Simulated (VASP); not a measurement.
A run of VASP 6.6.1 is set up as follows.

Contents of INCAR:

```
PREC = Accurate
ENCUT = 520
EDIFF = 1E-6
ISMEAR = -1
SIGMA = 0.01
LREAL = False
LASPH = True
NELM = 120
ALGO = Normal
ISIF = 2
LWAVE = False
LCHARG = True
GGA = PE
LELF = True
LVHAR = True
NELECT = 178.0
NBANDS = 106
GGA_COMPAT = False
```

File KPOINTS:

```
Automatic mesh
0
Gamma
  2 2 2
  0.5 0.5 0.5
```

File POSCAR:

```
Hf8HO16
1.0
   -3.6047748000      3.6047748000      5.2647067900
    3.6047748000     -3.6047748000      5.2647067900
    3.6047748000      3.6047748000     -5.2647067900
Hf O H
8 16 1
Direct
    0.0233818800      0.0581042200      0.5407176400
    0.0156211900      0.5048390600      0.0543470600
    0.5091714400      0.0071765700      0.0468581600
    0.5188510300      0.5495520100      0.5351665400
   -0.0057947800      0.0005539100      0.0208114700
    0.0414296100      0.5402487400      0.5168963400
    0.5399567900      0.0376306400      0.5437816900
    0.4844094100      0.5170499200      0.0335337300
    0.1176161900      0.4097287700      0.7984309200
   -0.0039954100      0.8271294300      0.1784764500
    0.5026110400      0.3277446300      0.1856865100
    0.6115144900      0.9088058600      0.7917764300
    0.3598627500      0.1822701300      0.6855369900
    0.3907829800      0.6794978000      0.2900127300
    0.8832321000      0.1850814800      0.2947553900
    0.8562822800      0.6758349100      0.6680163400
    0.1744536200      0.3457875700      0.2698244900
    0.1651854000      0.9174087700      0.7451693700
    0.6699139400      0.3772372800      0.6853266000
    0.6757172000      0.8879779500      0.2893727800
    0.3257361100      0.0001235500      0.1924856300
    0.3940730200      0.6269959300      0.7849487600
    0.8848041900      0.1316475000      0.7884932800
    0.8025214700      0.4963087600      0.1656775600
    0.1774468800      0.6853935000      0.4310975900
```

Potentials or basis: VASP PAW PBE potentials, release 64 (Hf_pv, O, H).

Launch:

```console
$ cat potpaw_PBE.64/Hf_pv/POTCAR potpaw_PBE.64/O/POTCAR potpaw_PBE.64/H/POTCAR > POTCAR
$ mpirun -np 1 vasp_std > vasp.out
```

Predict the largest force.

0.240 eV/Å.

Forces on the atoms (eV/Å):
```
Hf   0.146 -0.043 -0.090
Hf   0.057  0.139 -0.026
Hf   0.014  0.143  0.083
Hf   0.025 -0.060 -0.006
Hf   0.113  0.084  0.194
Hf   0.065 -0.034  0.009
Hf   0.014  0.029  0.040
Hf   0.041 -0.020  0.055
O   -0.149  0.077 -0.050
O    0.083 -0.059 -0.025
O    0.084 -0.025 -0.082
O   -0.125  0.022 -0.027
O    0.055 -0.066  0.051
O   -0.152  0.053  0.005
O   -0.084 -0.039  0.047
O    0.068 -0.107 -0.060
O   -0.079 -0.141  0.101
O   -0.017  0.091  0.142
O   -0.029  0.047  0.056
O   -0.027 -0.167 -0.059
O   -0.027  0.108 -0.212
O    0.037 -0.151 -0.044
O   -0.058 -0.078 -0.014
O   -0.063  0.170 -0.038
H    0.010  0.025 -0.050
```

Caveat: the cell carries a net charge on a neutralising background, which shifts energy and pressure.

Timing: the PBE single point behind this (25 atoms in its input) took 5.4 min (wall time) on one MPI rank of virtual AMD Turin. The host was shared, so the time is rough.
